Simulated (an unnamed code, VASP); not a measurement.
## GaAs in VASP and in the unnamed code

```
Ga As
1.0
     0.00000    2.86971    2.86971
     2.86971    0.00000    2.86971
     2.86971    2.86971    0.00000
Ga As
1 1
Direct
  0.25000 0.25000 0.25000
  0.00000 0.00000 0.00000
```

Alike in both runs: task single point; functional PBEsol; k mesh 10 × 10 × 10; occupations gaussian, width 0.01 eV; no spin polarisation.

```csv
,VASP,unnamed code
version,VASP 6.6.1,unnamed code
potentials or method,"VASP PAW PBE potentials, release 64 (Ga_d, As), cutoff 500 eV","scalar-relativistic, plane waves, PAW"
valence electrons in the cell,18,28
```

|  | VASP | unnamed code | unnamed code less VASP |
| --- | --- | --- | --- |
| gap on the k mesh at the Fermi level (eV) | 0.12 | 0.11 | -0.012 |
| least direct gap on the mesh (eV) | 0.12 | 0.11 | -0.012 |
| pressure (GPa) | -2.5 | -2.7 | -0.12 |

VASP's potentials were made for PBE, not for PBEsol. VASP's potentials hold 18 valence electrons a cell and the unnamed code's 28, so a difference there can come from the potentials and not from the codes.
